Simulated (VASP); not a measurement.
Al2P3, 5 atoms in the cell. Symmetry: R-3m, No. 166, trigonal system. Conventional cell: a = 3.457 Å, b = 3.457 Å, c = 24.037 Å, α = 90.00°, β = 90.00°, γ = 120.00°. Al (site symmetry 3m) has 6 P at 2.42 to 2.56 Å within 3.2 Å. Within 3.6 Å of P (site symmetry -3m) lie 6 Al at 2.56 Å and 12 P at 3.46 to 3.58 Å. Within 3.2 Å of P (site symmetry 3m) lie 3 Al at 2.42 Å and 3 P at 2.87 Å. 

| Quantity | Value |
| --- | --- |
| Program | VASP 6.6.1 |
| Task | relaxation of cell and atoms |
| Functional | PBE |
| Potentials or basis | VASP PAW PBE potentials, release 64 (Al, P) |
| Cutoff | 500 eV |
| k mesh | 6 × 6 × 6 |
| Occupations | gaussian, width 0.1 eV |
| Spin | no spin polarisation |
| Dipole correction | no |
| Further INCAR settings | ALGO = Normal; EDIFF = 1e-07; IBRION = 2; EDIFFG = -0.04; NSW = 90; ISIF = 3 |

Potentials or basis: VASP PAW PBE potentials, release 64 (Al, P).

Run with:

```console
$ cat potpaw_PBE.64/Al/POTCAR potpaw_PBE.64/P/POTCAR > POTCAR
$ mpirun -np 1 vasp_std > vasp.out
```

Hardware: 1 thread of Intel(R) Xeon(R) Processor (Emerald Rapids), with other jobs on the host.

Question: Estimate the wall time of this run.

Answer: It took 21 min on 1 thread of Intel(R) Xeon(R) Processor (Emerald Rapids), on a shared host, peak memory 0.55 GiB. Counts: scf iterations 136, k points 32, ion steps 15.
